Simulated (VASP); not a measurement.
# Si15HC16 (a cell with a defect) in VASP: a series of runs

The runs below take Si15HC16 (a cell with a defect) through single point, with PBE, LDA, r2SCAN.

Program: VASP 6.6.1. These are calculated values, not measurements. Logs are shortened: lines on timing, memory, paths and dates and some standing lists are left out, and cuts for length are marked.

## (1) The cell of the first run

The cell holds a defect, 32 atoms: a = 7.586 Å, b = 7.586 Å, c = 7.586 Å, α = 109.47°, β = 109.47°, γ = 109.47°.

## (2) Single point, PBE

Input file INCAR:

```
PREC = Accurate
ENCUT = 520
EDIFF = 1E-6
ISMEAR = -1
SIGMA = 0.01
LREAL = Auto
LASPH = T
NELM = 120
ALGO = Normal
ISIF = 2
LWAVE = F
LCHARG = F
GGA = PE
NBANDS = 84
NELECT = 124.0
GGA_COMPAT = F
```

Input file KPOINTS:

```
Automatic mesh
0
Gamma
  1 1 1
  0.25 0.25 0.25
```

Input file POSCAR:

```
Si15HC16
1.0
   -4.3797049987      4.3797049987     -4.3797049987
    4.3797049987      4.3797049987      4.3797049987
    4.3797049987     -4.3797049987     -4.3797049987
Si C H
15 16 1
Direct
   -0.0019323145     -0.0018526496      0.7475222678
   -0.0042582034      0.2498241953      0.4971000621
   -0.0042261921      0.4969698478      0.2499125735
   -0.0019434729      0.7474204824     -0.0017415154
    0.2497446988     -0.0041626516      0.4971021891
    0.2497117974      0.4969339872     -0.0040299928
    0.2508827387      0.7491855141      0.7493323344
    0.4968870657     -0.0041513614      0.2499317614
    0.4968872966      0.2498256034     -0.0040357924
    0.5042609252      0.5043351755      0.7521311502
    0.5042551750      0.7520087852      0.5044316251
    0.7473268070     -0.0018492924     -0.0017225206
    0.7491146516      0.2509821959      0.7493373989
    0.7519199574      0.5043313180      0.5044365861
    0.7491137636      0.7492038076      0.2510999502
   -0.0123606723     -0.0122628807     -0.0121551775
   -0.0008725565      0.2488750955      0.7509633150
    0.0020899071      0.5009115307      0.5010166335
   -0.0008844577      0.7508370116      0.2489830814
    0.2487964011     -0.0008034847      0.7509555257
    0.2512591337      0.2513495029      0.5342224828
    0.2512952294      0.5340596936      0.2514769138
    0.2487809803      0.7508230539     -0.0006715836
    0.5008178072      0.0021573213      0.5010253119
    0.5339978326      0.2513600640      0.2514552707
    0.5008044747      0.5009002386      0.0022775973
    0.4996279993      0.7498406432      0.7499634336
    0.7507396536     -0.0008008687      0.2489908353
    0.7507565727      0.2488845658     -0.0006598462
    0.7497483333      0.4997068853      0.7499460467
    0.7497862376      0.7498592303      0.4998630665
    0.1316693868      0.1318135725      0.1318948715
```

Potentials or basis: VASP PAW PBE potentials, release 64 (Si, C, H).

The run is started by

```console
cat potpaw_PBE.64/Si/POTCAR potpaw_PBE.64/C/POTCAR potpaw_PBE.64/H/POTCAR > POTCAR
mpirun -np 1 vasp_std > vasp.out
```

OUTCAR:

```text
PREC = Accurate
   ENCUT = 520
   EDIFF = 1E-6
   ISMEAR = -1
   LREAL = Auto
   LASPH = T
   NELM = 120
   ISIF = 2
   GGA = PE
   NELECT = 124.0

 ion  position               nearest neighbor table
   1  0.998  0.998  0.748-  16 1.88  31 1.88  17 1.89  20 1.89  11 3.06  14 3.06  15 3.07   6 3.09
                             9 3.09   4 3.11  12 3.11   7 3.11  13 3.11   5 3.11   2 3.11
   2  0.996  0.250  0.497-  21 1.86  18 1.88  28 1.88  17 1.92   3 3.06  14 3.09  12 3.09  13 3.09
                             8 3.09   6 3.09   7 3.09  15 3.10   1 3.11   5 3.15
   3  0.996  0.497  0.250-  22 1.86  18 1.88  29 1.88  19 1.92   2 3.06  14 3.09  12 3.09  15 3.09
                             5 3.09   9 3.09   7 3.09  13 3.10   4 3.11   6 3.15
   4  0.998  0.747  0.998-  16 1.88  30 1.88  19 1.89  23 1.89  10 3.06  14 3.06  13 3.07   8 3.09
                             5 3.09  12 3.11   1 3.11   7 3.11  15 3.11   3 3.11   6 3.11
   5  0.250  0.996  0.497-  21 1.86  24 1.88  19 1.88  20 1.92   8 3.06  11 3.09   4 3.09   7 3.09
                             9 3.09   3 3.09  13 3.09  15 3.10   1 3.11   2 3.15
   6  0.250  0.497  0.996-  22 1.86  26 1.88  17 1.88  23 1.92   9 3.06  10 3.09   1 3.09   7 3.09
                             2 3.09   8 3.09  15 3.09  13 3.10   4 3.11   3 3.15
   7  0.251  0.749  0.749-  27 1.88  18 1.88  23 1.90  20 1.90  12 3.07  10 3.09  11 3.09   5 3.09
                             6 3.09  14 3.09   2 3.09   3 3.09   8 3.10   9 3.10   4 3.11   1 3.11
   8  0.497  0.996  0.250-  25 1.86  24 1.88  23 1.88  28 1.92   5 3.06  11 3.09   4 3.09  15 3.09
                             2 3.09   6 3.09  13 3.09   7 3.10  12 3.11   9 3.15
   9  0.497  0.250  0.996-  25 1.86  26 1.88  20 1.88  29 1.92   6 3.06  10 3.09   1 3.09  13 3.09
[... 14 lines left out ...]
  17  0.999  0.249  0.751-   6 1.88   1 1.89  13 1.90   2 1.92
  18  0.002  0.501  0.501-   2 1.88   3 1.88   7 1.88  14 1.92
  19  0.999  0.751  0.249-   5 1.88   4 1.89  15 1.90   3 1.92
  20  0.249  0.999  0.751-   9 1.88   1 1.89   7 1.90   5 1.92
  21  0.251  0.251  0.534-  10 1.85   5 1.86   2 1.86
  22  0.251  0.534  0.251-  11 1.85   6 1.86   3 1.86
  23  0.249  0.751  0.999-   8 1.88   4 1.89   7 1.90   6 1.92
  24  0.501  0.002  0.501-   5 1.88   8 1.88  13 1.88  11 1.92
  25  0.534  0.251  0.251-  14 1.85   9 1.86   8 1.86
  26  0.501  0.501  0.002-   9 1.88   6 1.88  15 1.88  10 1.92
  27  0.500  0.750  0.750-  10 1.88  11 1.88  12 1.88   7 1.88
  28  0.751  0.999  0.249-   2 1.88  12 1.89  15 1.90   8 1.92
  29  0.751  0.249  0.999-   3 1.88  12 1.89  13 1.90   9 1.92
  30  0.750  0.500  0.750-  10 1.88  14 1.88   4 1.88  13 1.88
  31  0.750  0.750  0.500-  14 1.88  11 1.88   1 1.88  15 1.88
  32  0.132  0.132  0.132-  16 1.09

  LATTYP: Found a body centered cubic cell.
 ALAT       =     8.7594099974

  Lattice vectors:

 A1 = (  -4.3797049987,   4.3797049987,  -4.3797049987)
 A2 = (   4.3797049987,   4.3797049987,   4.3797049987)
 A3 = (   4.3797049987,  -4.3797049987,  -4.3797049987)
[... 174 lines left out ...]
   NELECT =     124.0000    total number of electrons
   NUPDOWN=      -1.0000    fix difference up-down
   EMIN   =  10.00;   EMAX   =-10.00  energy-range for DOS
   EFERMI =   0.00;   METHOD = LEGACY
   ISMEAR =    -1;   SIGMA  =   0.01  broadening in eV -4-tet -1-fermi 0-gaus
   EFERMI_NEDOS =   21; number of points for ismear=-14 and -15
   IALGO  =     38    algorithm
   IMIX   =      4    mixing-type and parameters
     AMIX     =   0.40;   BMIX     =  1.00
     AMIX_MAG =   1.60;   BMIX_MAG =  1.00
  volume/ion in A,a.u.               =      10.50        70.87
  Fermi-wavevector in a.u.,A,eV,Ry     =   1.174223  2.218959 18.759704  1.378799
  Thomas-Fermi vector in A             =   2.310623
   LORBIT       =      0    0 simple, 1 ext, 2 COOP (PROOUT), +10 PAW based schemes
   GGA     = PE    functional components
   LHFCALC =     F    Hartree Fock is set to
   AEXX    =    0.0000 exact exchange contribution
   IVDW    =     0    specifies the selected vdW correction
   LEPSILON=     F    determine dielectric tensor
   LRPA    =     F    only Hartree local field effects (RPA)
 non-spin polarized calculation
  energy-cutoff  :      520.00
  volume of cell :      336.04
 maximum number of plane-waves:      9024
 NGX is ok and might be reduce to    56

 number of electron     123.9999989 magnetization

 Free energy of the ion-electron system (eV)
  ---------------------------------------------------
  ext. energy  EPLUGINS =         0.00000000
  ---------------------------------------------------
  free energy    TOTEN  =      -239.72126339 eV

  energy without entropy =     -239.72126339  energy(sigma->0) =     -239.72126339

 E-fermi :   7.4138     XC(G=0): -11.0529

 val. band max:        7.1435939127   @ k =   0.2500   0.2500   0.2500
 cond. band min:       7.9988970761   @ k =   0.2500   0.2500   0.2500
 fundamental gap:      0.8553031634
 Fermi energy:         7.4137842452

 k-point     1 :       0.2500    0.2500    0.2500
  band No.  band energies     occupation
      1      -6.7720      2.00000
      2      -6.7719      2.00000
      3      -6.7668      2.00000
      4      -6.3215      2.00000
      5      -4.1854      2.00000
      6      -4.1105      2.00000
[... 66 lines left out ...]
     73      11.7138      0.00000
     74      11.9581      0.00000
 [bands above 74 left out]

------------------------ aborting loop because EDIFF is reached ----------------------------------------

  FORCE on cell =-STRESS in cart. coord.  units (eV):
  Direction    XX          YY          ZZ          XY          YZ          ZX
  --------------------------------------------------------------------------------------
  -------------------------------------------------------------------------------------
  Total       -5.5488582     -5.5409864     -5.5475472      2.6643905     -2.6675642     -2.6741733
  in kB      -26.4557235    -26.4181923    -26.4494730     12.7032221    -12.7183537    -12.7498645
  external PRESSURE =     -26.4411296 kB  Pullay stress =       0.0000000 kB

 VOLUME and BASIS-vectors are now :
 -----------------------------------------------------------------------------
  energy-cutoff  :      520.00
  volume of cell :      336.04
      direct lattice vectors                 reciprocal lattice vectors
    -4.379704999  4.379704999 -4.379704999     0.000000000  0.114162940 -0.114162940
     4.379704999  4.379704999  4.379704999     0.114162940  0.114162940  0.000000000
     4.379704999 -4.379704999 -4.379704999     0.114162940  0.000000000 -0.114162940

 POSITION                                       TOTAL-FORCE (eV/Angst)
 -----------------------------------------------------------------------------------
      3.27428      5.46891     -3.27358        -0.002853      0.000928      0.002061
     -1.08975      3.27806     -5.44405         0.001400     -0.003498     -0.008050
     -1.09007      5.44323     -3.27916         0.006352      0.006841      0.001445
      3.27437      3.27260     -5.46979        -0.004500     -0.004215     -0.001720
      5.44483      3.27812      1.09050         0.007994     -0.005462      0.000352
      5.44482     -1.09197     -3.27929         0.008762      0.007681      0.004707
[... 24 lines left out ...]
      2.18957      4.37875     -2.18893        -0.002102     -0.003425      0.005338
      0.57829      0.57632     -0.57703         0.020732      0.020816     -0.022050
 -----------------------------------------------------------------------------------
    total drift:                               -0.006213      0.012847     -0.005017

  FREE ENERGIE OF THE ION-ELECTRON SYSTEM (eV)
  ---------------------------------------------------
  free  energy   TOTEN  =      -239.7212633913 eV

  energy  without entropy=     -239.7212633913  energy(sigma->0) =     -239.72126339
```

stdout:

```text
POSCAR found type information on POSCAR SiC H
 POSCAR found :  3 types and      32 ions
 scaLAPACK will be used
 LDA part: xc-table for (Slater+PW92), standard interpolation
 POSCAR, INCAR and KPOINTS ok, starting setup
 FFT: planning ... GRIDC
 FFT: planning ... GRID_SOFT
 FFT: planning ... GRID
 WAVECAR not read
 entering main loop
 the old and the new charge density differ
 old charge density:   125.00000 new  124.00000
    0.339E+01
```

Wall time 72 s (1 thread of Intel Xeon 8481C, shared host); peak memory 0.4 GiB.

Results:

```yaml
Free_energy: -239.7213 eV
Largest_force: 0.045 eV/Å
```

Forces in eV/Å, atoms in the order of the input:
```
Si  -0.003  0.001  0.002
Si   0.001 -0.003 -0.008
Si   0.006  0.007  0.001
Si  -0.004 -0.004 -0.002
Si   0.008 -0.005  0.000
Si   0.009  0.008  0.005
Si   0.001  0.004 -0.001
Si  -0.002  0.006 -0.002
Si  -0.004  0.002 -0.008
Si   0.006 -0.007 -0.002
Si   0.008  0.002  0.003
Si  -0.001 -0.004  0.006
Si  -0.001  0.002 -0.003
Si  -0.007  0.004 -0.005
Si   0.000  0.004 -0.001
C   -0.025 -0.026  0.026
C    0.002 -0.012 -0.002
C   -0.001  0.006 -0.008
C    0.002  0.005  0.011
C    0.007 -0.009 -0.001
C   -0.002 -0.001  0.001
C    0.000 -0.003  0.003
C    0.006  0.002  0.013
C    0.009  0.008  0.002
C   -0.001 -0.002  0.000
C    0.006 -0.003 -0.007
C    0.000 -0.003  0.002
C   -0.018  0.007 -0.004
C   -0.018  0.002 -0.006
C    0.000 -0.003  0.000
C   -0.002 -0.003  0.005
H    0.021  0.021 -0.022
```

Caveat: the k points lie up to 1.01 Å⁻¹ apart, too coarse for converged energies, forces and pressures; the cell carries a net charge on a neutralising background, which shifts energy and pressure; the cell is charged against a uniform background, so pressure and absolute levels hang on convention.

## (3) Single point, PBE

Input file INCAR:

```
PREC     = Accurate       # precision mode
ENCUT    = 520            # plane-wave cutoff, eV
EDIFF    = 1E-6           # SCF threshold, eV
ISMEAR   = -1             # smearing method
SIGMA    = 0.01           # smearing width, eV
LREAL    = Auto         
LASPH    = T              # aspherical terms in the spheres
NELM     = 120            # most SCF steps
ALGO     = Normal         # electronic algorithm
ISIF     = 2              # what is computed and relaxed
LWAVE    = F              # write WAVECAR
LCHARG   = F              # write CHGCAR
GGA      = PE             # functional
NELECT   = 126.0        
NBANDS   = 84             # bands
GGA_COMPAT= F
```

KPOINTS is that of step 2.

Input file POSCAR:

```
Si15HC16
1.0
   -4.3797049987      4.3797049987     -4.3797049987
    4.3797049987      4.3797049987      4.3797049987
    4.3797049987     -4.3797049987     -4.3797049987
Si C H
15 16 1
Direct
   -0.0020740368     -0.0012323430      0.7467299180
    0.0009612592      0.2509746822      0.4986444818
    0.0010745313      0.4997025427      0.2500717962
   -0.0019679896      0.7478151249     -0.0020498392
    0.2501359273      0.0018402036      0.4986671906
    0.2501052437      0.4995443234      0.0009590051
    0.2499497573      0.7501297750      0.7492302151
    0.4988549009      0.0020705846      0.2500710059
    0.4988669310      0.2509101524      0.0011309247
    0.4980919867      0.4989319000      0.7477234329
    0.4980375640      0.7486407627      0.4979056334
    0.7469158873     -0.0011021836     -0.0021375561
    0.7493548584      0.2508791379      0.7492731692
    0.7477029827      0.4986904416      0.4977329781
    0.7493469072      0.7501954280      0.2498128516
   -0.0148565293     -0.0139972497     -0.0149789676
   -0.0017772617      0.2501058339      0.7503415419
    0.0021970561      0.5022069900      0.5012217128
   -0.0017722446      0.7512527444      0.2491720892
    0.2493056639     -0.0009881541      0.7503251591
    0.2499399612      0.2507769454      0.5262144019
    0.2499108619      0.5269362311      0.2498907964
    0.2493686726      0.7512973817     -0.0018487348
    0.5014639035      0.0031536429      0.5012579900
    0.5258913298      0.2508079599      0.2498259158
    0.5014480800      0.5022554114      0.0022207925
    0.4986539302      0.7498925194      0.7489748756
    0.7504432245     -0.0009136050      0.2491583429
    0.7505009705      0.2501297227     -0.0018472505
    0.7491187080      0.4995014237      0.7489626587
    0.7489893249      0.7497729309      0.4984267031
    0.1297825711      0.1306818032      0.1294884119
```

Potentials or basis: VASP PAW PBE potentials, release 64 (Si, C, H).

The run is started by

```console
cat potpaw_PBE.64/Si/POTCAR potpaw_PBE.64/C/POTCAR potpaw_PBE.64/H/POTCAR > POTCAR
mpirun -np 1 vasp_std > vasp.out
```

Wall time 95 s (1 thread of Intel Xeon 8481C, shared host); peak memory 0.4 GiB.

Results (log left out):

```yaml
Free_energy: -223.4915 eV
Largest_force: 0.051 eV/Å
```

Forces in eV/Å, atoms in the order of the input:
```
Si  -0.003  0.015 -0.008
Si   0.003 -0.018 -0.015
Si  -0.006  0.011  0.015
Si  -0.010  0.008 -0.015
Si   0.009 -0.018 -0.015
Si   0.020  0.013  0.011
Si  -0.008  0.010 -0.006
Si  -0.032  0.006 -0.007
Si  -0.022  0.021  0.016
Si   0.007 -0.009 -0.016
Si   0.004  0.004  0.005
Si   0.011 -0.003 -0.015
Si   0.005  0.006  0.003
Si   0.016  0.009 -0.011
Si   0.016 -0.010 -0.008
C   -0.029 -0.031  0.028
C   -0.004  0.006  0.007
C   -0.006  0.004 -0.009
C   -0.005  0.005 -0.009
C    0.009 -0.004  0.006
C   -0.003  0.018  0.007
C   -0.001  0.002 -0.019
C    0.008 -0.021 -0.010
C    0.005 -0.010  0.009
C    0.008 -0.010 -0.010
C   -0.008 -0.016  0.000
C   -0.012  0.010  0.019
C   -0.005  0.003  0.008
C    0.015 -0.007  0.008
C    0.004  0.006  0.029
C    0.008 -0.002  0.010
H    0.007  0.005 -0.006
```

Levels at points of the mesh, in eV from the Fermi level:
| k point | band 61 | band 62 | band 63 | band 64 | band 65 | band 66 |
| --- | --- | --- | --- | --- | --- | --- |
| (0.25, 0.25, 0.25) | -1.54 | -0.99 | 0.00 | 0.00 | 2.75 | 2.77 |

Caveat: the k points lie up to 1.01 Å⁻¹ apart, too coarse for converged energies, forces and pressures; the cell carries a net charge on a neutralising background, which shifts energy and pressure; the cell is charged against a uniform background, so pressure and absolute levels hang on convention.

## (4) Single point, LDA

Input file INCAR:

```
SYSTEM = Si15HC16
PREC = Accurate
ENCUT = 520
EDIFF = 1E-6
ISMEAR = -1
SIGMA = 0.01
LREAL = Auto
LASPH = .True.
NELM = 120
ALGO = Normal
ISIF = 2
LWAVE = .False.
LCHARG = .False.
GGA = CA
NBANDS = 84
NELECT = 124.0
GGA_COMPAT = .False.
```

KPOINTS is that of step 3.

Input file POSCAR:

```
Si15HC16
1.0
   -4.3797049987      4.3797049987     -4.3797049987
    4.3797049987      4.3797049987      4.3797049987
    4.3797049987     -4.3797049987     -4.3797049987
Si C H
15 16 1
Direct
   -0.0019323145     -0.0018526496      0.7475222678
   -0.0042582034      0.2498241953      0.4971000621
   -0.0042261921      0.4969698478      0.2499125735
   -0.0019434729      0.7474204824     -0.0017415154
    0.2497446988     -0.0041626516      0.4971021891
    0.2497117974      0.4969339872     -0.0040299928
    0.2508827387      0.7491855141      0.7493323344
    0.4968870657     -0.0041513614      0.2499317614
    0.4968872966      0.2498256034     -0.0040357924
    0.5042609252      0.5043351755      0.7521311502
    0.5042551750      0.7520087852      0.5044316251
    0.7473268070     -0.0018492924     -0.0017225206
    0.7491146516      0.2509821959      0.7493373989
    0.7519199574      0.5043313180      0.5044365861
    0.7491137636      0.7492038076      0.2510999502
   -0.0123606723     -0.0122628807     -0.0121551775
   -0.0008725565      0.2488750955      0.7509633150
    0.0020899071      0.5009115307      0.5010166335
   -0.0008844577      0.7508370116      0.2489830814
    0.2487964011     -0.0008034847      0.7509555257
    0.2512591337      0.2513495029      0.5342224828
    0.2512952294      0.5340596936      0.2514769138
    0.2487809803      0.7508230539     -0.0006715836
    0.5008178072      0.0021573213      0.5010253119
    0.5339978326      0.2513600640      0.2514552707
    0.5008044747      0.5009002386      0.0022775973
    0.4996279993      0.7498406432      0.7499634336
    0.7507396536     -0.0008008687      0.2489908353
    0.7507565727      0.2488845658     -0.0006598462
    0.7497483333      0.4997068853      0.7499460467
    0.7497862376      0.7498592303      0.4998630665
    0.1316693868      0.1318135725      0.1318948715
```

Potentials or basis: VASP PAW LDA potentials, release 64 (Si, C, H).

The run is started by

```console
cat potpaw_LDA.64/Si/POTCAR potpaw_LDA.64/C/POTCAR potpaw_LDA.64/H/POTCAR > POTCAR
mpirun -np 1 vasp_std > vasp.out
```

Run time: 58 s. Hardware: 1 thread of Intel Xeon 8481C, shared host; peak memory 0.34 GiB.

The run converged. Its results:

| Item | Value |
| --- | --- |
| Free energy | -263.8850 eV |
| Largest force | 0.457 eV/Å |

Forces on the atoms (eV/Å):
```
Si   0.003 -0.014 -0.004
Si  -0.011  0.009 -0.021
Si  -0.006  0.020 -0.011
Si   0.001  0.002  0.013
Si   0.021  0.007  0.013
Si   0.022 -0.005 -0.008
Si  -0.005  0.004 -0.001
Si   0.010  0.019  0.010
Si   0.008 -0.010 -0.021
Si  -0.005 -0.024  0.009
Si  -0.003 -0.009  0.020
Si  -0.016  0.002  0.000
Si  -0.001  0.002  0.004
Si  -0.023 -0.007  0.006
Si   0.000 -0.003 -0.002
C   -0.263 -0.264  0.264
C    0.004 -0.009  0.003
C    0.005  0.004 -0.006
C    0.003 -0.001  0.008
C    0.001 -0.006 -0.002
C    0.082 -0.082 -0.082
C    0.083  0.081  0.085
C    0.000  0.004  0.010
C    0.006  0.005 -0.004
C   -0.082  0.081 -0.083
C    0.003  0.003 -0.005
C    0.015  0.003 -0.004
C   -0.015  0.002 -0.005
C   -0.016  0.004 -0.001
C    0.006  0.003 -0.015
C    0.004  0.011 -0.001
H    0.170  0.170 -0.171
```

Levels at points of the mesh, in eV from the Fermi level:
```tsv
k point	band 60	band 61	band 62	band 63	band 64	band 65
(0.25, 0.25, 0.25)	-0.64	-0.64	-0.25	0.59	0.59	3.62
```

Caveat: the k points lie up to 1.01 Å⁻¹ apart, too coarse for converged energies, forces and pressures; the cell carries a net charge on a neutralising background, which shifts energy and pressure; the cell is charged against a uniform background, so pressure and absolute levels hang on convention.

[end of part 1 of 2]
